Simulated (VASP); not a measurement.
Write the native input for VASP 6.6.1 that does the following.

| Item | Value |
| --- | --- |
| Task | single point |
| Functional | PBE |
| Potentials or basis | VASP PAW PBE potentials, release 64 (Al, B, Sb, P) |
| Cutoff | 500 eV |
| k mesh | 4 × 4 × 3 |
| Occupations | gaussian, width 0.2 eV |
| Spin | no spin polarisation |
| Dipole correction | no |
| Further INCAR settings | ALGO = Normal; EDIFF = 1e-06; NBANDS = 24 |

The structure of AlBSb3P2 lies in POSCAR:

```
AlBSb3P2
1.0
    4.6899775476     -0.0000000024      0.0000000000
   -2.3449887717      4.0616397006      0.0000000000
    0.0000000000      0.0000000000      8.3211372296
Al B Sb P
1 1 3 2
Direct
    0.3333333333      0.6666666667      0.5000000000
    0.6666666667      0.3333333333      0.0000000000
    0.0000000000      0.0000000000      0.5000000000
    0.3333333333      0.6666666667      0.1692204669
    0.3333333333      0.6666666667      0.8307795331
    0.6666666667      0.3333333333      0.5000000000
    0.0000000000      0.0000000000      0.0000000000
```

The cell was generated, and may not be a known phase.

These files were run (other wordings do the same):

INCAR

```
SYSTEM = AlBSb3P2
ALGO = Normal ; EDIFF = 1E-6
ENCUT = 500 ; GGA = PE
GGA_COMPAT = .False. ; ISIF = 2
ISMEAR = 0 ; LASPH = .True.
LCHARG = .False. ; LREAL = .False.
LWAVE = .False. ; NBANDS = 24
NELM = 120 ; PREC = Accurate
SIGMA = 0.2
```

KPOINTS

```
k-points
0
Gamma
  4 4 3
  0 0 0
```

Potentials or basis: VASP PAW PBE potentials, release 64 (Al, B, Sb, P).

Command:

```console
$ cat potpaw_PBE.64/Al/POTCAR potpaw_PBE.64/B/POTCAR potpaw_PBE.64/Sb/POTCAR potpaw_PBE.64/P/POTCAR > POTCAR
$ mpirun -np 1 vasp_std > vasp.out
```

It gave:

```yaml
Pressure: 0.2 GPa
Largest_force: 0.061 eV/Å
Band_gap_on_the_k_mesh: zero (an odd number of electrons rules out a gap without spin polarisation)
```

Caveat: the k points lie up to 0.39 Å⁻¹ apart, too coarse for converged energies and pressures of a metal; spin-orbit coupling is left out, which moves the levels of the heavy elements; an odd number of electrons without spin polarisation forces a metal; a magnetic or distorted state may lie lower.

Wall time 33 s on 1 thread of Intel Xeon 8481C (shared host), peak memory 0.28 GiB.
